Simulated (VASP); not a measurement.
Here is a VASP 6.6.1 calculation.

File INCAR:

```
  ALGO = Normal
  EDIFF = 1E-7
  EDIFFG = -0.002
  ENCUT = 450
  GGA = PS
  GGA_COMPAT = F
  IBRION = 2
  ISIF = 2
  ISMEAR = 0
  LASPH = T
  LCHARG = F
  LREAL = F
  LWAVE = F
  NELM = 120
  NELMIN = 4
  NSW = 60
  PREC = Accurate
  SIGMA = 0.01
```

File KPOINTS:

```
k-points
0
Gamma
  8 8 8
```

The input POSCAR:

```
SnTe
1.0
    0.0000000000      3.1128795069      3.1631886706
    3.1128795069      0.0000000000      3.1631886706
    3.1128795069      3.1128795069      0.0000000000
Sn Te
1 1
Direct
    0.0000000000      0.0000000000      0.0000000000
    0.5000000000      0.5000000000      0.5000000000
```

Potentials or basis: VASP PAW PBE potentials, release 64 (Sn_d, Te).

The run is started by

```bash
$ cat potpaw_PBE.64/Sn_d/POTCAR potpaw_PBE.64/Te/POTCAR > POTCAR
$ mpirun -np 1 vasp_std > vasp.out
```

**Question.** Estimate the band gap on the k mesh.

**Answer.** 0.22 eV.

Final structure:
```
Sn Te
1.0
     0.00000    3.11288    3.16319
     3.11288    0.00000    3.16319
     3.11288    3.11288    0.00000
Sn Te
1 1
Direct
  0.00000 0.00000 0.00000
  0.50000 0.50000 0.50000
```

Caveat: the cell differs from its parent crystal (strained cell); semilocal functionals underestimate gaps, and a narrow one can read as zero; spin-orbit coupling is left out, which moves the levels of the heavy elements. A k mesh can miss the band edges.

Run time: the PBEsol relaxation behind this (2 atoms in its input) took 34 s of wall time on one MPI rank of virtual AMD Turin. The host was shared, so the time is rough.
